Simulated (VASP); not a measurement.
# SiMo3 (Pm-3n) in VASP: single point with r2SCAN

Aim: the single point of SiMo3 with r2SCAN.

All numbers are computed with VASP 6.6.1; they aren't measurements. Logs are shortened: lines on timing, memory, paths and dates and some standing lists are left out, and cuts for length are marked.

## Step 1: The cell of the first run

Symmetry: Pm-3n, No. 223, cubic system. Conventional cell: a = 4.884 Å, b = 4.884 Å, c = 4.884 Å, α = 90.00°, β = 90.00°, γ = 90.00°. Within 3.6 Å of Si (site symmetry m-3) lie 12 Mo at 2.73 Å. Mo (site symmetry -4m2) has 10 Mo at 2.44 to 2.99 Å and 4 Si at 2.73 Å within 3.2 Å.

## Step 2: Single point, r2SCAN

POSCAR reads:

```
SiMo3
1.0
    4.8836442040      0.0000000000      0.0000000000
    0.0000000000      4.8836442040      0.0000000000
    0.0000000000      0.0000000000      4.8836442040
Si Mo
2 6
Direct
    0.0000000000      0.0000000000      0.0000000000
    0.5000000000      0.5000000000      0.5000000000
    0.2500000000      0.0000000000      0.5000000000
    0.5000000000      0.7500000000      0.0000000000
    0.7500000000      0.0000000000      0.5000000000
    0.5000000000      0.2500000000      0.0000000000
    0.0000000000      0.5000000000      0.7500000000
    0.0000000000      0.5000000000      0.2500000000
```

INCAR.step1 reads:

```
ALGO     = Normal         # electronic algorithm
EDIFF    = 1E-4           # SCF threshold, eV
ENCUT    = 520            # plane-wave cutoff, eV
GGA      = PE             # functional
ISMEAR   = -1             # smearing method
LASPH    = True           # aspherical terms in the spheres
LCHARG   = False          # write CHGCAR
LREAL    = False          # projectors in reciprocal space
LWAVE    = True           # write WAVECAR
NBANDS   = 56             # bands
NELM     = 60             # most SCF steps
PREC     = Accurate       # precision mode
SIGMA    = 0.1            # smearing width, eV
```

INCAR.step2 reads:

```
ALGO     = Normal         # electronic algorithm
EDIFF    = 1E-6           # SCF threshold, eV
ENCUT    = 520            # plane-wave cutoff, eV
ISIF     = 2              # what is computed and relaxed
ISMEAR   = -1             # smearing method
ISTART   = 1            
LASPH    = True           # aspherical terms in the spheres
LCHARG   = False          # write CHGCAR
LMIXTAU  = True         
LREAL    = False          # projectors in reciprocal space
LWAVE    = False          # write WAVECAR
METAGGA  = R2SCAN         # meta-GGA
NBANDS   = 56             # bands
NELM     = 60             # most SCF steps
PREC     = Accurate       # precision mode
SIGMA    = 0.1            # smearing width, eV
```

KPOINTS reads:

```
k-points
0
Gamma
  7 7 7
```

Potentials or basis: VASP PAW PBE potentials, release 64 (Si, Mo_sv).

On the command line:

```console
$ cat potpaw_PBE.64/Si/POTCAR potpaw_PBE.64/Mo_sv/POTCAR > POTCAR
$ cp INCAR.step1 INCAR
$ mpirun -np 1 vasp_std > vasp.out
$ cp INCAR.step2 INCAR
$ mpirun -np 1 vasp_std > vasp.out
```

OUTCAR:

```text
EDIFF = 1E-6
   ENCUT = 520
   ISIF = 2
   ISMEAR = -1
   ISTART = 1
   LASPH = True
   LREAL = False
   METAGGA = R2SCAN
   NELM = 60
   PREC = Accurate

 ion  position               nearest neighbor table
   1  0.000  0.000  0.000-   3 2.73   4 2.73   5 2.73   6 2.73   7 2.73   8 2.73   3 2.73   5 2.73
                             7 2.73   8 2.73   4 2.73   6 2.73
   2  0.500  0.500  0.500-   3 2.73   4 2.73   5 2.73   6 2.73   7 2.73   8 2.73   4 2.73   6 2.73
                             3 2.73   5 2.73   7 2.73   8 2.73
   3  0.250  0.000  0.500-   5 2.44   5 2.44   1 2.73   1 2.73   2 2.73   2 2.73   8 2.99   4 2.99
                             4 2.99   6 2.99   6 2.99   7 2.99   8 2.99   7 2.99
   4  0.500  0.750  0.000-   6 2.44   6 2.44   1 2.73   2 2.73   2 2.73   1 2.73   8 2.99   5 2.99
                             3 2.99   5 2.99   3 2.99   7 2.99   7 2.99   8 2.99
   5  0.750  0.000  0.500-   3 2.44   3 2.44   1 2.73   1 2.73   2 2.73   2 2.73   8 2.99   4 2.99
                             4 2.99   6 2.99   6 2.99   7 2.99   8 2.99   7 2.99
   6  0.500  0.250  0.000-   4 2.44   4 2.44   1 2.73   2 2.73   2 2.73   1 2.73   8 2.99   3 2.99
                             3 2.99   5 2.99   5 2.99   7 2.99   7 2.99   8 2.99
   7  0.000  0.500  0.750-   8 2.44   8 2.44   1 2.73   2 2.73   1 2.73   2 2.73   3 2.99   4 2.99
                             5 2.99   3 2.99   5 2.99   6 2.99   4 2.99   6 2.99
   8  0.000  0.500  0.250-   7 2.44   7 2.44   1 2.73   2 2.73   1 2.73   2 2.73   3 2.99   4 2.99
                             5 2.99   3 2.99   5 2.99   6 2.99   4 2.99   6 2.99

  LATTYP: Found a simple cubic cell.
 ALAT       =     4.8836442040

  Lattice vectors:

 A1 = (   4.8836442040,   0.0000000000,   0.0000000000)
 A2 = (   0.0000000000,   4.8836442040,   0.0000000000)
 A3 = (   0.0000000000,   0.0000000000,   4.8836442040)

Analysis of symmetry for initial positions (statically):
=====================================================================
 Subroutine PRICEL returns:
 Original cell was already a primitive cell.

 Routine SETGRP: Setting up the symmetry group for a
 simple cubic supercell.

 Subroutine GETGRP returns: Found 48 space group operations
 (whereof 24 operations were pure point group operations)
 out of a pool of 48 trial point group operations.

The static configuration has the point symmetry T_h .
 The point group associated with its full space group is O_h .

Analysis of symmetry for dynamics (positions and initial velocities):
=====================================================================
 Subroutine PRICEL returns:
 Original cell was already a primitive cell.

 Routine SETGRP: Setting up the symmetry group for a
 simple cubic supercell.

 Subroutine GETGRP returns: Found 48 space group operations
 (whereof 24 operations were pure point group operations)
 out of a pool of 48 trial point group operations.

The dynamic configuration has the point symmetry T_h .
 The point group associated with its full space group is O_h .

 Subroutine INISYM returns: Found 48 space group operations
 (whereof 24 operations are pure point group operations),
 and found     1 'primitive' translations

----------------------------------------------------------------------------------------

                                     Primitive cell

  volume of cell :     116.4748

  direct lattice vectors                    reciprocal lattice vectors
     4.883644204  0.000000000  0.000000000     0.204765122  0.000000000  0.000000000
     0.000000000  4.883644204  0.000000000     0.000000000  0.204765122  0.000000000
     0.000000000  0.000000000  4.883644204     0.000000000  0.000000000  0.204765122

  length of vectors
     4.883644204  4.883644204  4.883644204     0.204765122  0.204765122  0.204765122

  position of ions in fractional coordinates (direct lattice)
     0.000000000  0.000000000  0.000000000
     0.500000000  0.500000000  0.500000000
     0.250000000  0.000000000  0.500000000
     0.500000000  0.750000000  0.000000000
     0.750000000  0.000000000  0.500000000
     0.500000000  0.250000000  0.000000000
     0.000000000  0.500000000  0.750000000
     0.000000000  0.500000000  0.250000000

  ion indices of the primitive-cell ions
   primitive index   ion index
                 1           1
                 2           2
                 3           3
                 4           4
                 5           5
                 6           6
                 7           7
                 8           8

----------------------------------------------------------------------------------------

 KPOINTS: k-points

Automatic generation of k-mesh.
 Grid dimensions read from file:
 generate k-points for:    7    7    7

 Generating k-lattice:

  Cartesian coordinates                     Fractional coordinates (reciprocal lattice)
     0.029252160  0.000000000  0.000000000     0.142857143  0.000000000  0.000000000
     0.000000000  0.029252160  0.000000000     0.000000000  0.142857143  0.000000000
     0.000000000  0.000000000  0.029252160     0.000000000  0.000000000  0.142857143

  Length of vectors
     0.029252160  0.029252160  0.029252160

  Shift w.r.t. Gamma in fractional coordinates (k-lattice)
     0.000000000  0.000000000  0.000000000

 Subroutine IBZKPT returns following result:
 ===========================================

 Found     20 irreducible k-points:

 Following reciprocal coordinates:
            Coordinates               Weight
  0.000000  0.000000  0.000000      1.000000
  0.142857  0.000000  0.000000      6.000000
  0.285714  0.000000  0.000000      6.000000
  0.428571  0.000000  0.000000      6.000000
  0.142857  0.142857  0.000000     12.000000
  0.285714  0.142857  0.000000     24.000000
[... 12 lines left out ...]
  0.428571  0.428571  0.285714     24.000000
  0.428571  0.428571  0.428571      8.000000
   k-points           NKPTS =     20   k-points in BZ     NKDIM =     20   number of bands    NBANDS=     56
   number of dos      NEDOS =    301   number of ions     NIONS =      8
   total plane-waves  NPLWV =  46656
   dimension x,y,z NGX =    36 NGY =   36 NGZ =   36
   dimension x,y,z NGXF=    72 NGYF=   72 NGZF=   72
   ions per type =               2   6
   NGX,Y,Z   is equivalent  to a cutoff of  12.25, 12.25, 12.25 a.u.
   NGXF,Y,Z  is equivalent  to a cutoff of  24.51, 24.51, 24.51 a.u.
 SYSTEM =  unknown system
   PREC   = accura    normal or accurate (medium, high low for compatibility)
   ISTART =      1    job   : 0-new  1-cont  2-samecut
   ICHARG =      0    charge: 1-file 2-atom 10-const
   ISPIN  =      1    spin polarized calculation?
   LNONCOLLINEAR =      F non collinear calculations
   LSORBIT =      F    spin-orbit coupling
   LASPH  =      T    aspherical Exc in radial PAW
   ENCUT  =  520.0 eV  38.22 Ry    6.18 a.u.   9.08  9.08  9.08*2*pi/ulx,y,z
   NELM   =     60;   NELMIN=  2; NELMDL=  0     # of ELM steps
   EDIFF  = 0.1E-05   stopping-criterion for ELM
   LREAL  =      F    real-space projection
[... 7 lines left out ...]
   TEBEG  =    0.0;   TEEND  =   0.0 temperature during run
   PSTRESS=    0.0 pullay stress
   NELECT =      92.0000    total number of electrons
   NUPDOWN=      -1.0000    fix difference up-down
   EMIN   =  10.00;   EMAX   =-10.00  energy-range for DOS
   EFERMI =   0.00;   METHOD = LEGACY
   ISMEAR =    -1;   SIGMA  =   0.10  broadening in eV -4-tet -1-fermi 0-gaus
   EFERMI_NEDOS =   21; number of points for ismear=-14 and -15
   IALGO  =     38    algorithm
   IMIX   =      4    mixing-type and parameters
     AMIX     =   0.40;   BMIX     =  1.00
     AMIX_MAG =   1.60;   BMIX_MAG =  1.00
  volume/ion in A,a.u.               =      14.56        98.25
  Fermi-wavevector in a.u.,A,eV,Ry     =   1.513306  2.859734 31.158635  2.290095
  Thomas-Fermi vector in A             =   2.623115
   LORBIT       =      0    0 simple, 1 ext, 2 COOP (PROOUT), +10 PAW based schemes
   METAGGA = R2SCAN    functional components
   LHFCALC =     F    Hartree Fock is set to
   AEXX    =    0.0000 exact exchange contribution
   IVDW    =     0    specifies the selected vdW correction
   LEPSILON=     F    determine dielectric tensor
   LRPA    =     F    only Hartree local field effects (RPA)
 non-spin polarized calculation
  energy-cutoff  :      520.00
  volume of cell :      116.47
 maximum number of plane-waves:      3145
   NGX = 19   NGY = 19   NGZ = 19

 number of electron      91.9999981 magnetization

 Free energy of the ion-electron system (eV)
  ---------------------------------------------------
  ext. energy  EPLUGINS =         0.00000000
  ---------------------------------------------------
  free energy    TOTEN  =      -176.67571101 eV

  energy without entropy =     -176.56275169  energy(sigma->0) =     -176.61923135

 E-fermi :  12.8254     XC(G=0): -14.2833

 val. band max:       12.8175354286   @ k =   0.4286   0.2857   0.1429
 cond. band min:      12.8484506868   @ k =   0.4286   0.1429   0.1429
 fundamental gap:      0.0309152582
 Fermi energy:        12.8254325434

 k-point     1 :       0.0000    0.0000    0.0000
  band No.  band energies     occupation
      1     -50.4445      2.00000
      2     -50.3135      2.00000
      3     -50.3135      2.00000
      4     -49.9490      2.00000
      5     -49.9490      2.00000
      6     -49.9490      2.00000
[... 48 lines left out ...]
     55      15.7130      0.00000
     56      15.7263      0.00000

 k-point     2 :       0.1429    0.0000    0.0000
  band No.  band energies     occupation
      1     -50.4342      2.00000
      2     -50.3184      2.00000
      3     -50.3001      2.00000
      4     -49.9695      2.00000
      5     -49.9490      2.00000
      6     -49.9490      2.00000
[... 48 lines left out ...]
     55      15.6205      0.00000
     56      15.7682      0.00000
[... 1001 lines left out ...]
     55      14.8533      0.00000
     56      15.1621      0.00000

 k-point    20 :       0.4286    0.4286    0.4286
  band No.  band energies     occupation
      1     -50.2148      2.00000
      2     -50.1975      2.00000
      3     -50.1975      2.00000
      4     -50.1149      2.00000
      5     -50.1149      2.00000
      6     -50.1041      2.00000
[... 48 lines left out ...]
     55      14.5760      0.00000
     56      14.9520      0.00000

------------------------ aborting loop because EDIFF is reached ----------------------------------------

  FORCE on cell =-STRESS in cart. coord.  units (eV):
  Direction    XX          YY          ZZ          XY          YZ          ZX
  --------------------------------------------------------------------------------------
  -------------------------------------------------------------------------------------
  Total        0.7218215      0.7218215      0.7218215      0.0000000      0.0000000      0.0000000
  in kB        9.9290650      9.9290650      9.9290650      0.0000000      0.0000000      0.0000000
  external PRESSURE =       9.9290650 kB  Pullay stress =       0.0000000 kB

 VOLUME and BASIS-vectors are now :
 -----------------------------------------------------------------------------
  energy-cutoff  :      520.00
  volume of cell :      116.47
      direct lattice vectors                 reciprocal lattice vectors
     4.883644204  0.000000000  0.000000000     0.204765122  0.000000000  0.000000000
     0.000000000  4.883644204  0.000000000     0.000000000  0.204765122  0.000000000
     0.000000000  0.000000000  4.883644204     0.000000000  0.000000000  0.204765122

 POSITION                                       TOTAL-FORCE (eV/Angst)
 -----------------------------------------------------------------------------------
      0.00000      0.00000      0.00000         0.000000      0.000000     -0.000000
      2.44182      2.44182      2.44182         0.000000      0.000000     -0.000000
      1.22091      0.00000      2.44182        -0.000000     -0.000000      0.000000
      2.44182      3.66273      0.00000        -0.000000     -0.000000      0.000000
      3.66273      0.00000      2.44182         0.000000     -0.000000      0.000000
      2.44182      1.22091      0.00000         0.000000      0.000000     -0.000000
      0.00000      2.44182      3.66273         0.000000      0.000000      0.000000
      0.00000      2.44182      1.22091        -0.000000     -0.000000     -0.000000
 -----------------------------------------------------------------------------------
    total drift:                                0.000000      0.000000     -0.000000

  FREE ENERGIE OF THE ION-ELECTRON SYSTEM (eV)
  ---------------------------------------------------
  free  energy   TOTEN  =      -176.6757110133 eV

  energy  without entropy=     -176.5627516906  energy(sigma->0) =     -176.61923135
```

Wall time 5.3 min (1 thread of AMD EPYC 7R13 (Zen 3), shared host); peak memory 0.24 GiB.

Results:

* Free energy: -176.6757 eV
* Pressure: 1.0 GPa
* Band gap on the k mesh: zero (bands 46 and 47 overlap by 2.16 eV)

Levels at points of the mesh, in eV from the Fermi level:
```csv
k point,band 42,band 43,band 44,band 45,band 46,band 47,band 48,band 49
"(0.00, 0.00, 0.00)",-2.32,-1.68,-1.68,1.35,1.35,1.35,2.36,2.50
```

Caveat: the PAW data sets were made with another functional, which shifts forces and pressure a little.

The gap in the log of VASP goes by the Fermi energy; the results here count the filled bands.